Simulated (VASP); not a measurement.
# K2NiWO6 (I4/m) in VASP: single point with PBE

Aim: the single point of K2NiWO6 with PBE.

Program: VASP 6.6.1. These are calculated values, not measurements. Logs are shortened: lines on timing, memory, paths and dates and some standing lists are left out, and cuts for length are marked.

### 1 The cell of the first run

The structure is tetragonal, space group I4/m (No. 87). The conventional cell has a = 5.633 Å, b = 5.633 Å, c = 8.021 Å, α = 90.00°, β = 90.00°, γ = 90.00°. O (site symmetry m) has 1 W at 1.94 Å and 1 Ni at 2.07 Å and 4 K at 2.66 to 3.01 Å and 8 O at 2.75 to 2.93 Å within 3.1 Å. O (site symmetry 4) has 1 W at 1.97 Å and 1 Ni at 2.05 Å within 2.6 Å. Within 2.6 Å of W (site symmetry 4/m) lie 6 O at 1.94 to 1.97 Å. Within 3.5 Å of K (site symmetry -4) lie 12 O at 2.66 to 3.01 Å and 4 Ni at 3.46 Å and 4 W at 3.46 Å. Ni (site symmetry 4/m) has 6 O at 2.05 to 2.07 Å within 2.7 Å.

### 2 Single point, PBE

INCAR

```
PREC = Accurate
ENCUT = 520
EDIFF = 1E-6
ISMEAR = -1
SIGMA = 0.1
LREAL = False
LASPH = True
NELM = 60
ALGO = Normal
ISIF = 2
LWAVE = False
LCHARG = False
GGA = PE
NBANDS = 50
```

KPOINTS

```
regular mesh
0
Gamma
  6 6 6
```

POSCAR

```
K2NiWO6
1.0
    0.0000000000      5.6331310000      0.0000000000
    5.6331310000      0.0000000000      0.0000000000
    2.8165650000      2.8165650000     -4.0106820000
O W K Ni
6 1 2 1
Direct
    0.2270000000      0.2890000000      0.0000000000
    0.2890000000      0.7730000000      0.0000000000
    0.7730000000      0.7110000000      0.0000000000
    0.7110000000      0.2270000000      0.0000000000
    0.2550000000      0.2550000000      0.4900000000
    0.7450000000      0.7450000000      0.5100000000
    0.5000000000      0.5000000000      0.0000000000
    0.7500000000      0.2500000000      0.5000000000
    0.2500000000      0.7500000000      0.5000000000
    0.0000000000      0.0000000000      0.0000000000
```

Potentials or basis: VASP PAW PBE potentials, release 64 (O, W_sv, K_sv, Ni).

On the command line:

```bash
> cat potpaw_PBE.64/O/POTCAR potpaw_PBE.64/W_sv/POTCAR potpaw_PBE.64/K_sv/POTCAR potpaw_PBE.64/Ni/POTCAR > POTCAR
> mpirun -np 1 vasp_std > vasp.out
```

OUTCAR:

```text
PREC = Accurate
   ENCUT = 520
   EDIFF = 1E-6
   ISMEAR = -1
   LREAL = False
   LASPH = True
   NELM = 60
   ISIF = 2
   GGA = PE

 ion  position               nearest neighbor table
   1  0.227  0.289  0.000-   7 1.94  10 2.07   9 2.66   8 2.66
   2  0.289  0.773  0.000-   7 1.94  10 2.07   9 2.66   8 2.66
   3  0.773  0.711  0.000-   7 1.94  10 2.07   8 2.66   9 2.66
   4  0.711  0.227  0.000-   7 1.94  10 2.07   8 2.66   9 2.66
   5  0.255  0.255  0.490-   7 1.97  10 2.05   8 2.82   9 2.82   9 2.82   8 2.82
   6  0.745  0.745  0.510-   7 1.97  10 2.05   9 2.82   8 2.82   9 2.82   8 2.82
   7  0.500  0.500  0.000-   1 1.94   2 1.94   3 1.94   4 1.94   5 1.97   6 1.97   8 3.46   9 3.46
                             8 3.46   9 3.46   9 3.46   8 3.46   9 3.46   8 3.46
   8  0.750  0.250  0.500-   4 2.66   3 2.66   1 2.66   2 2.66   5 2.82   6 2.82   5 2.82   6 2.82
                             7 3.46   7 3.46   7 3.46   7 3.46
   9  0.250  0.750  0.500-   2 2.66   1 2.66   3 2.66   4 2.66   5 2.82   6 2.82   5 2.82   6 2.82
                             7 3.46   7 3.46   7 3.46   7 3.46
  10  0.000  0.000  0.000-   6 2.05   5 2.05   2 2.07   3 2.07   4 2.07   1 2.07

  LATTYP: Found a body centered tetragonal cell.
 ALAT       =     5.6331310000
 C/A-ratio  =     1.4239619139

  Lattice vectors:

 A1 = (  -2.8165650000,   2.8165660000,   4.0106820000)
 A2 = (   2.8165660000,  -2.8165650000,   4.0106820000)
 A3 = (   2.8165650000,   2.8165650000,  -4.0106820000)

Analysis of symmetry for initial positions (statically):
=====================================================================
 Subroutine PRICEL returns:
 Original cell was already a primitive cell.

 Routine SETGRP: Setting up the symmetry group for a
 body centered tetragonal supercell.

 Subroutine GETGRP returns: Found  8 space group operations
 (whereof  8 operations were pure point group operations)
 out of a pool of 16 trial point group operations.

The static configuration has the point symmetry C_4h.

Analysis of symmetry for dynamics (positions and initial velocities):
=====================================================================
 Subroutine PRICEL returns:
 Original cell was already a primitive cell.

 Routine SETGRP: Setting up the symmetry group for a
 body centered tetragonal supercell.

 Subroutine GETGRP returns: Found  8 space group operations
 (whereof  8 operations were pure point group operations)
 out of a pool of 16 trial point group operations.

The dynamic configuration has the point symmetry C_4h.

 Subroutine INISYM returns: Found  8 space group operations
[... 124 lines left out ...]
   NELECT =      78.0000    total number of electrons
   NUPDOWN=      -1.0000    fix difference up-down
   EMIN   =  10.00;   EMAX   =-10.00  energy-range for DOS
   EFERMI =   0.00;   METHOD = LEGACY
   ISMEAR =    -1;   SIGMA  =   0.10  broadening in eV -4-tet -1-fermi 0-gaus
   EFERMI_NEDOS =   21; number of points for ismear=-14 and -15
   IALGO  =     38    algorithm
   IMIX   =      4    mixing-type and parameters
     AMIX     =   0.40;   BMIX     =  1.00
     AMIX_MAG =   1.60;   BMIX_MAG =  1.00
  volume/ion in A,a.u.               =      12.73        85.88
  Fermi-wavevector in a.u.,A,eV,Ry     =   1.390594  2.627842 26.310293  1.933752
  Thomas-Fermi vector in A             =   2.514514
   LORBIT       =      0    0 simple, 1 ext, 2 COOP (PROOUT), +10 PAW based schemes
   GGA     = PE    functional components
   LHFCALC =     F    Hartree Fock is set to
   AEXX    =    0.0000 exact exchange contribution
   IVDW    =     0    specifies the selected vdW correction
   LEPSILON=     F    determine dielectric tensor
   LRPA    =     F    only Hartree local field effects (RPA)
 non-spin polarized calculation
  energy-cutoff  :      520.00
  volume of cell :      127.27
 maximum number of plane-waves:      3479
 NGX is ok and might be reduce to    42
   NGX = 21   NGY = 21   NGZ = 21

 number of electron      77.9999994 magnetization

 Free energy of the ion-electron system (eV)
  ---------------------------------------------------
  ext. energy  EPLUGINS =         0.00000000
  ---------------------------------------------------
  free energy    TOTEN  =       -64.85817491 eV

  energy without entropy =      -64.59006675  energy(sigma->0) =      -64.72412083

 E-fermi :   1.8814     XC(G=0): -10.6446

 val. band max:        1.8805463416   @ k =  -0.1667   0.0000   0.3333
 cond. band min:       1.8864975890   @ k =  -0.1667   0.5000   0.1667
 fundamental gap:      0.0059512475
 Fermi energy:         1.8813739466

 k-point     1 :       0.0000    0.0000    0.0000
  band No.  band energies     occupation
      1     -72.8615      2.00000
      2     -37.0208      2.00000
      3     -37.0208      2.00000
      4     -37.0105      2.00000
      5     -25.0115      2.00000
      6     -24.9526      2.00000
[... 1261 lines left out ...]
     49      12.0593      0.00000
     50      12.3006      0.00000

 [... further k-points ...]

------------------------ aborting loop because EDIFF is reached ----------------------------------------

  FORCE on cell =-STRESS in cart. coord.  units (eV):
  Direction    XX          YY          ZZ          XY          YZ          ZX
  --------------------------------------------------------------------------------------
  -------------------------------------------------------------------------------------
  Total       -4.5889073     -4.5889073     -4.8917635      0.0000009     -0.0000006     -0.0000006
  in kB      -57.7699425    -57.7699425    -61.5826113      0.0000109     -0.0000077     -0.0000077
  external PRESSURE =     -59.0408321 kB  Pullay stress =       0.0000000 kB

 VOLUME and BASIS-vectors are now :
 -----------------------------------------------------------------------------
  energy-cutoff  :      520.00
  volume of cell :      127.27
      direct lattice vectors                 reciprocal lattice vectors
     0.000000000  5.633131000  0.000000000     0.000000000  0.177521169  0.124667054
     5.633131000  0.000000000  0.000000000     0.177521169  0.000000000  0.124667054
     2.816565000  2.816565000 -4.010682000     0.000000000  0.000000000 -0.249334153

 POSITION                                       TOTAL-FORCE (eV/Angst)
 -----------------------------------------------------------------------------------
      1.62797      1.27872      0.00000        -0.459872      0.071141     -0.000000
      4.35441      1.62797      0.00000        -0.071141     -0.459872     -0.000000
      4.00516      4.35441      0.00000         0.459872     -0.071141     -0.000000
      1.27872      4.00516      0.00000         0.071141      0.459872      0.000000
      2.81657      2.81657     -1.96523        -0.000000     -0.000000     -0.045922
      5.63313      5.63313     -2.04545         0.000000      0.000000      0.045922
      2.81657      2.81657      0.00000        -0.000000      0.000000      0.000000
      2.81657      5.63313     -2.00534        -0.000000     -0.000000      0.000000
      5.63313      2.81657     -2.00534        -0.000000      0.000000      0.000000
      0.00000      0.00000      0.00000        -0.000000      0.000000      0.000000
 -----------------------------------------------------------------------------------
    total drift:                               -0.000000      0.000000     -0.000000

  FREE ENERGIE OF THE ION-ELECTRON SYSTEM (eV)
  ---------------------------------------------------
  free  energy   TOTEN  =       -64.8581749113 eV

  energy  without entropy=      -64.5900667460  energy(sigma->0) =      -64.72412083
```

OSZICAR:

```text
N       E                     dE             d eps       ncg     rms          rms(c)
[... 12 lines left out ...]
DAV:  13    -0.648599012176E+02    0.14953E-02   -0.86840E-03  5096   0.544E-01    0.126E+00
DAV:  14    -0.648588139545E+02    0.10873E-02   -0.29052E-03  5048   0.399E-01    0.672E-01
DAV:  15    -0.648584576260E+02    0.35633E-03   -0.11748E-03  5376   0.389E-01    0.452E-01
DAV:  16    -0.648582503783E+02    0.20725E-03   -0.18043E-04  4736   0.890E-02    0.248E-01
DAV:  17    -0.648581945517E+02    0.55827E-04   -0.47714E-05  4824   0.469E-02    0.909E-02
DAV:  18    -0.648581791375E+02    0.15414E-04   -0.16466E-05  4536   0.405E-02    0.472E-02
DAV:  19    -0.648581748891E+02    0.42484E-05   -0.63748E-06  3664   0.234E-02    0.721E-03
DAV:  20    -0.648581749113E+02   -0.22215E-07   -0.72724E-07  2656   0.565E-03
   1 F= -.64858175E+02 E0= -.64724121E+02  d E =-.268108E+00
```

stdout:

```text
POSCAR found type information on POSCAR O W K Ni
 POSCAR found :  4 types and      10 ions
 scaLAPACK will be used
 LDA part: xc-table for (Slater+PW92), standard interpolation
 POSCAR, INCAR and KPOINTS ok, starting setup
 FFT: planning ... GRIDC
 FFT: planning ... GRID_SOFT
 FFT: planning ... GRID
 WAVECAR not read
 entering main loop
```

Wall time 6.6 min (1 thread of AMD EPYC 7R43 (Zen 3), shared host); peak memory 0.35 GiB.

What came out:

```
Free energy            : -64.8582 eV
Pressure               : -5.9 GPa
Largest force          : 0.465 eV/Å
Band gap on the k mesh : zero (bands 39 and 40 overlap by 0.14 eV)
```

Forces in eV/Å, atoms in the order of the input:
```
O   -0.460  0.071  0.000
O   -0.071 -0.460  0.000
O    0.460 -0.071  0.000
O    0.071  0.460  0.000
O    0.000  0.000 -0.046
O    0.000  0.000  0.046
W    0.000  0.000  0.000
K    0.000  0.000  0.000
K    0.000  0.000  0.000
Ni   0.000  0.000  0.000
```

Caveat: the cell stands under tension; spin-orbit coupling is left out, which moves the levels of the heavy elements; the run has no spin polarisation; semilocal functionals often make such compounds metallic where correlation or magnetic order opens a gap, which also shifts bond lengths.
